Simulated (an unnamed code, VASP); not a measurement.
**Two plane-wave programs on Cr**

Contents of INCAR:

```
SYSTEM = Cr
PREC = Accurate ; ENCUT = 520
EDIFF = 1E-6 ; ISMEAR = -1
SIGMA = 0.05 ; LREAL = .False.
LASPH = .True. ; NELM = 150
ALGO = Fast ; ISIF = 2
LWAVE = .False. ; LCHARG = .False.
ISPIN = 2 ; MAGMOM = 3 3
LORBIT = 11 ; LMAXMIX = 4
GGA = PS ; NBANDS = 23
```

File KPOINTS:

```
regular mesh
0
Gamma
  9 9 5
  0 0 0
```

The input POSCAR:

```
Cr
1.0
    2.7140000000      0.0135700000      0.0000000000
   -1.3452480353      2.3436079459      0.0000000000
    0.0000000000      0.0000000000      4.4100000000
Cr
2
Direct
    0.6666666667      0.3333333333      0.7500000000
    0.3333333333      0.6666666667      0.2500000000
```

File input.yaml:

```yaml
crystal:
  lattice:
    - [2.714, 0.01357, 0.0]
    - [-1.3452480353, 2.3436079459, 0.0]
    - [0.0, 0.0, 4.41]
  atoms:
    - { symbol: Cr, position: [0.6666666667, 0.3333333333, 0.75], spin: 3.0 }
    - { symbol: Cr, position: [0.3333333333, 0.6666666667, 0.25], spin: 3.0 }
hamiltonian:
  xc: pbesol
  pseudopotentials: { kind: paw }
magnetization:
  spin_polarized: true
kpoints:
  mp_grid: { grid: [9, 9, 5] }
scf:
  occupations: { method: fermi_dirac, width: 0.05 }
output:
  forces: true
  stress: true
  eigenvalues: true
```

Alike in both runs: task single point; functional PBEsol; k mesh 9 × 9 × 5; occupations fermi-dirac, width 0.05 eV; collinear spin.

|  | VASP | unnamed code |
| --- | --- | --- |
| version | VASP 6.6.1 | unnamed code |
| potentials or method | VASP PAW PBE potentials, release 64 (Cr_pv) | unnamed-code PAW |
| plane-wave cutoff (eV) | 520 | 420 |
| valence electrons in the cell | 24 | 28 |

|  | VASP | unnamed code | unnamed code less VASP |
| --- | --- | --- | --- |
| gap on the k mesh at the Fermi level (eV) | none | none | - |
| rms of the force components (eV/Å) | 0.013 | 0.013 | +0.0001 |
| net moment per atom (μB) | 0.80 | 0.75 | -0.042 |
| size of the moment on the site where the two differ most (μB) | 0.74 | 0.69 | -0.046 |

VASP's potentials were made for PBE, not for PBEsol. Site moments also hang on the region over which each program counts them. Atom by atom the forces differ by 0.000 eV/Å (rms over components). A gap of «none» marks a metal or a gap that the smearing closes. VASP's potentials hold 24 valence electrons a cell and the unnamed code's 28, so a difference there can come from the potentials and not from the codes.

Noted on the unnamed code's run: the cell as given lies far from equilibrium.

Time and hardware:

- unnamed code: 23 s of wall time on 2 threads of an Arm Neoverse V1, started by `dft run input.yaml --threads 2 --pin off --max-ram 5632MiB --backend cpu --events-out ev --progress --plain --runs-dir out`.

Each time is that of a single run on a host shared with other jobs, which can slow it. A run may also have computed things that aren't shown. The unnamed code was a development build. These times show the scale of the cost.
